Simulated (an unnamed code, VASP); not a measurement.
# Sb2Au: VASP beside the unnamed code

File INCAR:

```
SYSTEM = Sb2Au
  PREC = Accurate
  ENCUT = 520
  EDIFF = 1E-8
  ISMEAR = -1
  SIGMA = 0.08
  LREAL = .FALSE.
  LASPH = .TRUE.
  NELM = 100
  ALGO = Normal
  ISIF = 2
  LWAVE = .FALSE.
  LCHARG = .FALSE.
  LEFG = .TRUE.
  NBANDS = 18
```

The input KPOINTS:

```
Automatic mesh
0
G
  9 9 9
  0 0 0
```

Contents of POSCAR:

```
Sb2Au
1.0
    0.0000000000      3.3390565596      3.3390565596
    3.3390565596      0.0000000000      3.3390565596
    3.3390565596      3.3390565596      0.0000000000
Sb Au
2 1
Direct
    0.2500000000      0.2500000000      0.2500000000
    0.7500000000      0.7500000000      0.7500000000
    0.0000000000      0.0000000000      0.0000000000
```

Input for the unnamed code:

```yaml
crystal:
  lattice:
    - [0.0, 3.3390565596, 3.3390565596]
    - [3.3390565596, 0.0, 3.3390565596]
    - [3.3390565596, 3.3390565596, 0.0]
  atoms:
    - { symbol: Sb, position: [0.25, 0.25, 0.25] }
    - { symbol: Sb, position: [0.75, 0.75, 0.75] }
    - { symbol: Au, position: [0.0, 0.0, 0.0] }
kpoints:
  mp_grid: { grid: [9, 9, 9] }
scf:
  occupations: { method: fermi_dirac, width: 0.08 }
hamiltonian:
  xc: lda
  pseudopotentials: { kind: paw }
output:
  forces: true
  stress: true
  eigenvalues: true
  efg: { contact_densities: true }
```

Change from the starting cell: volume scaled by 1.01, PAW files.

Alike in both runs: task electric field gradients; functional LDA; k mesh 9 × 9 × 9; occupations fermi-dirac, width 0.08 eV; no spin polarisation.

```csv
,VASP,unnamed code
version,VASP 6.6.1,unnamed code
potentials or method,"VASP PAW LDA potentials, release 64 (Sb, Au)","PAW with the unnamed code's default frozen-core files, scalar-relativistic"
plane-wave cutoff (eV),520,420
valence electrons in the cell,21,49
```

|  | VASP | unnamed code | unnamed code less VASP |
| --- | --- | --- | --- |
| pressure (GPa) | 2.1 | 1.9 | -0.20 |

LDA's correlation is that of Perdew and Zunger in VASP and of Perdew and Wang (1992) in the unnamed code. VASP's potentials hold 21 valence electrons a cell and the unnamed code's 49, so a difference there can come from the potentials and not from the codes.

Spin-orbit coupling is off throughout.

Cost of the runs:

- unnamed code: 5.9 s of wall time on 1 thread of an Arm Neoverse V2, started by `dft run input.yaml --threads 1 --pin off --max-ram 4096MiB --backend cpu --events-out ev --progress --plain --runs-dir out`.

Each time is that of a single run on a shared host, so it is rough. A run may also have computed things that aren't shown. The unnamed code was a development build.
